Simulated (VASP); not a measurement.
# V in VASP: further runs, part 2 of 2

VASP 6.6.1. The steps go on from the part before.

**4. Relaxation of cell and atoms, r2SCAN**

This run uses another cell than the first one, of 13.21 Å³/atom.

Contents of POSCAR:

```
V
1.0
    2.0705313858      1.1954218529      0.8892757538
   -2.0705313858      1.1954218529      0.8892757538
    0.0000000000     -2.3908437059      0.8892757538
V
1
Direct
    0.5000000000      0.5000000000      0.5000000000
```

Contents of INCAR.step1:

```
SYSTEM = V
ALGO = Normal ; EDIFF = 1E-4
ENCUT = 600 ; GGA = PE
ISMEAR = 0 ; LASPH = .TRUE.
LCHARG = .FALSE. ; LREAL = .FALSE.
LWAVE = .TRUE. ; NELM = 60
PREC = Accurate ; SIGMA = 0.1
```

Contents of INCAR.step2:

```
SYSTEM = V
ALGO = Normal ; EDIFF = 1E-6
EDIFFG = -0.04 ; ENCUT = 600
IBRION = 2 ; ISIF = 3
ISMEAR = 0 ; ISTART = 1
LASPH = .TRUE. ; LCHARG = .FALSE.
LMIXTAU = .TRUE. ; LREAL = .FALSE.
LWAVE = .FALSE. ; METAGGA = R2SCAN
NELM = 60 ; NSW = 90
PREC = Accurate ; SIGMA = 0.1
```

Contents of KPOINTS:

```
k-points
0
G
  9 9 9
  0 0 0
```

The run is started by

```sh
> cat potpaw_PBE.64/V_sv/POTCAR > POTCAR
> cp INCAR.step1 INCAR
> mpirun -np 1 vasp_std > vasp.out
> cp INCAR.step2 INCAR
> mpirun -np 1 vasp_std > vasp.out
```

Run time: 2.1 min. Hardware: 1 thread of Intel Xeon Platinum 8375C at 2.90GHz (Ice Lake), shared host; peak memory 0.14 GiB.

The run converged. Its results:

| Quantity | Value |
| --- | --- |
| Free energy | -14.1345 eV |
| Relaxed volume | 13.32 Å³/atom |
| Relaxed cell | a = 2.557 Å, b = 2.557 Å, c = 2.557 Å, α = 108.49°, β = 108.49°, γ = 108.49° |
| Space group after relaxing (to 0.1 Å) | R-3m (No. 166) |
| Energy gained by relaxing | 0.6 meV/atom |
| Ionic steps | 3 |
| Pressure after relaxing | -0.2 GPa |
| Band gap on the k mesh | zero (an odd number of electrons rules out a gap without spin polarisation) |

Stress tensor (GPa, compression positive):
```
-0.42  0.00  0.00
 0.00 -0.42  0.00
 0.00  0.00  0.37
```

Step by step:
```csv
step,energy change (eV),largest force (eV/Å),pressure (GPa),volume (Å³)
1,0.0000,0.0000,1.60,13.21
2,0.0002,0.0000,-2.03,13.46
3,-0.0006,0.0000,-0.15,13.32
```

Final structure:
```yaml
crystal:
  lattice:
    - [2.07525, 1.19815, 0.89297]
    - [-2.07525, 1.19815, 0.89297]
    - [0.00000, -2.39629, 0.89297]
  atoms:
    - { symbol: V, position: [0.50000, 0.50000, 0.50000] }
```

Levels at points of the mesh, in eV from the Fermi level:
```csv
k point,band 4,band 5,band 6,band 7,band 8,band 9,band 10
"(0.00, 0.00, 0.00)",-38.40,-7.08,0.23,0.23,0.93,2.74,2.74
```

Caveat: the PAW data sets were made with another functional, which shifts forces and pressure a little.

**5. Single point, r2SCAN**

Contents of POSCAR:

```
V
1.0
    2.1087673706      1.2174974091      0.8608977235
   -2.1087673706      1.2174974091      0.8608977235
    0.0000000000     -2.4349948181      0.8608977235
V
1
Direct
    0.5000000000      0.5000000000      0.5000000000
```

Contents of INCAR.step1:

```
SYSTEM = V
PREC = Accurate ; ENCUT = 520
ISMEAR = 0 ; SIGMA = 0.1
LREAL = .FALSE. ; LASPH = .TRUE.
NELM = 100 ; NBANDS = 12
GGA = PE ; ALGO = Normal
EDIFF = 1E-4 ; LWAVE = .TRUE.
LCHARG = .FALSE.
```

Contents of INCAR.step2:

```
SYSTEM = V
PREC = Accurate ; ENCUT = 520
EDIFF = 1E-6 ; ISMEAR = 0
SIGMA = 0.1 ; LREAL = .FALSE.
LASPH = .TRUE. ; NELM = 100
ALGO = Normal ; ISIF = 2
LWAVE = .FALSE. ; LCHARG = .TRUE.
METAGGA = R2SCAN ; LMIXTAU = .TRUE.
LELF = .TRUE. ; LVHAR = .TRUE.
NBANDS = 12 ; ISTART = 1
```

Contents of KPOINTS:

```
regular mesh
0
G
  27 27 27
  0 0 0
```

Potentials or basis: VASP PAW PBE potentials, release 64 (V_sv).

The run is started by

```sh
> cat potpaw_PBE.64/V_sv/POTCAR > POTCAR
> cp INCAR.step1 INCAR
> mpirun -np 1 vasp_std > vasp.out
> cp INCAR.step2 INCAR
> mpirun -np 1 vasp_std > vasp.out
```

OUTCAR:

```text
SYSTEM = V
   PREC = Accurate
   ENCUT = 520
   EDIFF = 1E-6
   ISMEAR = 0
   LREAL = .FALSE.
   LASPH = .TRUE.
   NELM = 100
   ISIF = 2
   METAGGA = R2SCAN
   ISTART = 1

 ion  position               nearest neighbor table
   1  0.500  0.500  0.500-

  LATTYP: Found a body centered cubic cell.
 ALAT       =     2.9822462797

  Lattice vectors:

 A1 = (   2.1087673706,   1.2174974091,   0.8608977235)
 A2 = (  -2.1087673706,   1.2174974091,   0.8608977235)
 A3 = (   0.0000000000,  -2.4349948181,   0.8608977235)

Analysis of symmetry for initial positions (statically):
=====================================================================
 Subroutine PRICEL returns:
 Original cell was already a primitive cell.

 Routine SETGRP: Setting up the symmetry group for a
 body centered cubic supercell.

 Subroutine GETGRP returns: Found 48 space group operations
 (whereof 12 operations were pure point group operations)
 out of a pool of 48 trial point group operations.

[... 168 lines left out ...]

 k-point     1 :       0.0000    0.0000    0.0000
  band No.  band energies     occupation
      1     -56.4427      2.00000
      2     -28.5670      2.00000
      3     -28.5669      2.00000
      4     -28.5669      2.00000
      5       2.7640      2.00000
      6      10.3453      0.00000
      7      10.3454      0.00000
      8      10.3454      0.00000
      9      12.5653      0.00000
     10      12.5653      0.00000
     11      31.2228      0.00000
     12      31.2229      0.00000
[... 331 lines left out ...]
 k-point    24 :       0.3704    0.0370   -0.0000
  band No.  band energies     occupation
      1     -56.2477      2.00000
      2     -29.4383      2.00000
      3     -28.8381      2.00000
      4     -28.5797      2.00000
      5       6.4030      2.00000
      6       8.8566      2.00000
      7      10.3949      0.00000
      8      12.4626      0.00000
      9      12.9091      0.00000
     10      13.7222      0.00000
     11      22.3776      0.00000
     12      27.0692      0.00000

 [... further k-points ...]

------------------------ aborting loop because EDIFF is reached ----------------------------------------

  FORCE on cell =-STRESS in cart. coord.  units (eV):
  Direction    XX          YY          ZZ          XY          YZ          ZX
  --------------------------------------------------------------------------------------
  -------------------------------------------------------------------------------------
  Total        0.0593065      0.0593065      0.0593061      0.0000000      0.0000000     -0.0000000
  in kB        7.1649544      7.1649544      7.1649053      0.0000000      0.0000000     -0.0000000
  external PRESSURE =       7.1649380 kB  Pullay stress =       0.0000000 kB

 VOLUME and BASIS-vectors are now :
 -----------------------------------------------------------------------------
  energy-cutoff  :      520.00
  volume of cell :       13.26
      direct lattice vectors                 reciprocal lattice vectors
     2.108767371  1.217497409  0.860897724     0.237105338  0.136892831  0.387192722
    -2.108767371  1.217497409  0.860897724    -0.237105338  0.136892831  0.387192722
     0.000000000 -2.434994818  0.860897724     0.000000000 -0.273785661  0.387192722

 POSITION                                       TOTAL-FORCE (eV/Angst)
 -----------------------------------------------------------------------------------
      0.00000      0.00000      1.29135        -0.000000      0.000000      0.000000
 -----------------------------------------------------------------------------------
    total drift:                               -0.000000      0.000000      0.000000

  FREE ENERGIE OF THE ION-ELECTRON SYSTEM (eV)
  ---------------------------------------------------
  free  energy   TOTEN  =       -14.1327850670 eV

  energy  without entropy=      -14.1245871601  energy(sigma->0) =      -14.12868611
```

OUTCAR.step1:

```text
SYSTEM = V
   PREC = Accurate
   ENCUT = 520
   ISMEAR = 0
   LREAL = .FALSE.
   LASPH = .TRUE.
[... 578 lines left out ...]
 POSITION                                       TOTAL-FORCE (eV/Angst)
 -----------------------------------------------------------------------------------
      0.00000      0.00000      1.29135        -0.000000     -0.000000     -0.000000
 -----------------------------------------------------------------------------------
    total drift:                               -0.000000      0.000000      0.000000

  FREE ENERGIE OF THE ION-ELECTRON SYSTEM (eV)
  ---------------------------------------------------
  free  energy   TOTEN  =        -8.9941344080 eV

  energy  without entropy=       -8.9853161743  energy(sigma->0) =       -8.98972529
```

Wall time 5.1 min (1 thread of Intel Xeon Platinum 8375C at 2.90GHz (Ice Lake), shared host); peak memory 0.2 GiB.

Results:

```yaml
Free_energy: -14.1328 eV
Pressure: 0.7 GPa
Band_gap_on_the_k_mesh: zero (an odd number of electrons rules out a gap without spin polarisation)
```

Levels at points of the mesh, in eV from the Fermi level:
```
           k point  band 5  band 6  band 7  band 8  band 9  band 10
(0.00, 0.00, 0.00)   -7.09    0.49    0.49    0.49    2.71     2.71
```

Caveat: the PAW data sets were made with another functional, which shifts forces and pressure a little.

**6. Overview**

```csv
task,cell,k mesh,cutoff (eV),gap on the mesh (eV),pressure (GPa)
single point,"a = 2.553 Å, angles 108.4°, 1 atom, atomic positions A",9 × 9 × 9,520,none,0.6
single point,"a = 4.141, b = 4.141, c = 2.668 Å, angles 90.0, 90.0, 120.0°, 3 atoms, atomic positions B",6 × 6 × 4,520,none,0.9
relaxation of cell and atoms,"relaxed from a = 2.551 Å, angles 108.5°, 1 atom, atomic positions A",9 × 9 × 9,600,none,-0.2
single point,"a = 2.583 Å, angles 109.5°, 1 atom, atomic positions A",27 × 27 × 27,520,none,0.7
```

Alike in all rows: level r2SCAN; potentials or basis VASP PAW PBE potentials, release 64 (V_sv); no spin polarisation; smearing gaussian 0.1 eV.

Caveats: some runs use coarse meshes; the PAW data sets were made with another functional, which shifts forces and pressure a little.

Total energies depend on the potentials used, so only differences within one code and one set of settings carry meaning.
